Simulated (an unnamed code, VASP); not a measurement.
# KF: VASP beside the unnamed code

```
K F
1.0
     3.69738   -0.11105   -0.20899
     2.03978    4.49662    0.72039
    -1.61889   -1.02744    4.59760
K F
2 2
Direct
  0.48835 0.26510 0.15736
  0.98837 0.76511 0.65737
  0.23895 0.84937 0.24168
  0.73892 0.34939 0.74168
```

Alike in both runs: functional PBE; k mesh 6 × 4 × 4; occupations gaussian, width 0.1 eV; no spin polarisation.

The unnamed code relaxed the structure, and its values are those at the end. VASP's run is a single point on that final structure, the one shown.

```csv
,VASP,unnamed code
version,VASP 6.6.1,unnamed code
potentials or method,"VASP PAW PBE potentials, release 64 (K_sv, F)","scalar-relativistic, plane waves, PAW"
plane-wave cutoff (eV),520,420
valence electrons in the cell,32,32
```

|  | VASP | unnamed code | unnamed code less VASP |
| --- | --- | --- | --- |
| gap on the k mesh at the Fermi level (eV) | 5.64 | 5.65 | +0.013 |
| least direct gap on the mesh (eV) | 5.64 | 5.65 | +0.013 |
| pressure (GPa) | 0.1 | 0.0 | -0.01 |

How long it took:

- unnamed code: 76 s of wall time on 1 thread of an Intel Xeon 6975P-C (Granite Rapids), started by `dft run input.yaml --threads 1 --pin off --max-ram 2560MiB --backend cpu --events-out ev --progress --plain --runs-dir out`.

Each time is that of a single run on a shared host, so it is rough. The unnamed code's time covers its whole relaxation, of 19 steps. The unnamed code was a development build. These times show the scale of the cost.
